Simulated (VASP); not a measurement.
A run of VASP 6.6.1 is set up as follows.

INCAR

```
  ALGO = Normal
  EDIFF = 1E-7
  ENCUT = 520
  GGA = PS
  ISIF = 2
  ISMEAR = 0
  LASPH = T
  LCHARG = F
  LREAL = F
  LWAVE = F
  NBANDS = 50
  NELM = 100
  PREC = Accurate
  SIGMA = 0.15
```

The input KPOINTS:

```
k-points
0
Gamma
  12 12 8
```

POSCAR

```
Ta2N
1.0
    5.4220205027      0.0000000000      0.0000000000
   -2.7110102513      4.6956074951      0.0000000000
    0.0000000000      0.0000000000      4.9126024162
Ta N
6 3
Direct
    0.6668041018      0.6668041018      0.7527922856
    0.0000000000      0.3331958982      0.7527922856
    0.3331958982      0.0000000000      0.7527922856
    0.3331958982      0.3331958982      0.2472077144
    0.0000000000      0.6668041018      0.2472077144
    0.6668041018      0.0000000000      0.2472077144
    0.6666666667      0.3333333333      0.5000000000
    0.3333333333      0.6666666667      0.5000000000
    0.0000000000      0.0000000000      0.0000000000
```

Potentials or basis: VASP PAW PBE potentials, release 64 (Ta_pv, N).

Launch:

```console
$ cat potpaw_PBE.64/Ta_pv/POTCAR potpaw_PBE.64/N/POTCAR > POTCAR
$ mpirun -np 1 vasp_std > vasp.out
```

Q: Predict the largest force.

A: 0.123 eV/Å.

Q: Estimate the pressure.

A: -15.3 GPa.

Q: Predict the band gap on the k mesh.

A: Zero (an odd number of electrons rules out a gap without spin polarisation).

Forces on the atoms (eV/Å):
```
Ta   0.035  0.060 -0.101
Ta   0.035 -0.060 -0.101
Ta  -0.069  0.000 -0.101
Ta  -0.035 -0.060  0.101
Ta  -0.035  0.060  0.101
Ta   0.069  0.000  0.101
N    0.000  0.000  0.000
N    0.000  0.000  0.000
N    0.000  0.000  0.000
```

Caveat: the cell differs from its parent crystal (strain +0.030 along x and y, +0.000 along z); the stress differs along the axes, from -18 to -11 GPa; the PAW data sets were made with another functional, which shifts forces and pressure a little; spin-orbit coupling is left out, which moves the levels of the heavy elements.

The PBEsol single point behind this (9 atoms in its input) took 14 min (wall time) on one MPI rank of Intel Xeon 8259CL. The host was shared with other jobs.
